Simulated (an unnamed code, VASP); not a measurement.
## SrAl3 in VASP and in the unnamed code

INCAR

```
SYSTEM = SrAl3
  PREC = Accurate
  ENCUT = 520
  EDIFF = 1E-6
  ISMEAR = 0
  SIGMA = 0.05
  LREAL = .False.
  LASPH = .True.
  NELM = 80
  ALGO = Fast
  ISIF = 2
  LWAVE = .False.
  LCHARG = .True.
  GGA = PE
  LELF = .True.
  LVHAR = .True.
  NBANDS = 18
```

File KPOINTS:

```
regular mesh
0
Gamma
  8 8 8
  0 0 0
```

POSCAR

```
SrAl3
1.0
    4.5458869325     -0.0127744180     -0.0433924616
   -0.0127744180      4.4767134532      0.0329307598
   -0.0433924616      0.0329307598      4.3758483234
Sr Al
1 3
Direct
    0.0208410400     -0.0052455422      0.0423704181
   -0.0038732639      0.4591001828      0.4253762351
    0.4999806325      0.4990161139      0.0396251742
    0.4830515913      0.0471292454      0.4926281727
```

Input for the unnamed code:

```yaml
crystal:
  lattice:
    - [4.5458869325, -0.012774418, -0.0433924616]
    - [-0.012774418, 4.4767134532, 0.0329307598]
    - [-0.0433924616, 0.0329307598, 4.3758483234]
  atoms:
    - { symbol: Sr, position: [0.02084104, -0.0052455422, 0.0423704181] }
    - { symbol: Al, position: [-0.0038732639, 0.4591001828, 0.4253762351] }
    - { symbol: Al, position: [0.4999806325, 0.4990161139, 0.0396251742] }
    - { symbol: Al, position: [0.4830515913, 0.0471292454, 0.4926281727] }
basis:
  ecutwfc: 420
  ecutrho_ratio: 4
kpoints:
  mp_grid: { grid: [8, 8, 8] }
hamiltonian:
  xc: pbe
scf:
  occupations: { method: gaussian, width: 0.05 }
output:
  forces: true
  stress: true
  eigenvalues: true
```

Change from the starting cell: all atoms moved at random (sigma 0.15 Å), cell strained at random (1 %).

Alike in both runs: task single point; functional PBE; k mesh 8 × 8 × 8; occupations gaussian, width 0.05 eV; no spin polarisation.

```csv
,VASP,unnamed code
version,VASP 6.6.1,unnamed code
potentials or method,"VASP PAW PBE potentials, release 64 (Sr_sv, Al), cutoff 520 eV","scalar-relativistic, plane waves, PAW"
valence electrons in the cell,19,19
```

|  | VASP | unnamed code | unnamed code less VASP |
| --- | --- | --- | --- |
| gap on the k mesh at the Fermi level (eV) | none | none | - |
| pressure (GPa) | 3.9 | 3.9 | -0.06 |
| traceless stress, the component that is largest in VASP (GPa) | -2.76 | -2.75 | +0.013 |
| rms of the force components (eV/Å) | 1.171 | 1.165 | -0.0063 |

Atom by atom the forces differ by 0.006 eV/Å (rms over components). A gap of «none» marks a metal or a gap that the smearing closes. The functional is the same, so the differences come from potentials, cutoffs and numerics.

Time and hardware:

|  | VASP | unnamed code |
| --- | --- | --- |
| wall time | not given | 27 s |
| run on | 1 core | 2 threads |
| processor | Intel Xeon 6975P-C (Granite Rapids) | Arm Neoverse N1 |
| launch command | `mpirun -np 1 vasp_std > vasp.out` | `dft run input.yaml --threads 2 --pin off --max-ram 2662MiB --backend cpu --events-out ev --progress --plain --runs-dir out` |

Each time is that of a single run on a shared host, so it is rough. A run may also have computed things that aren't shown. The unnamed code was a development build.
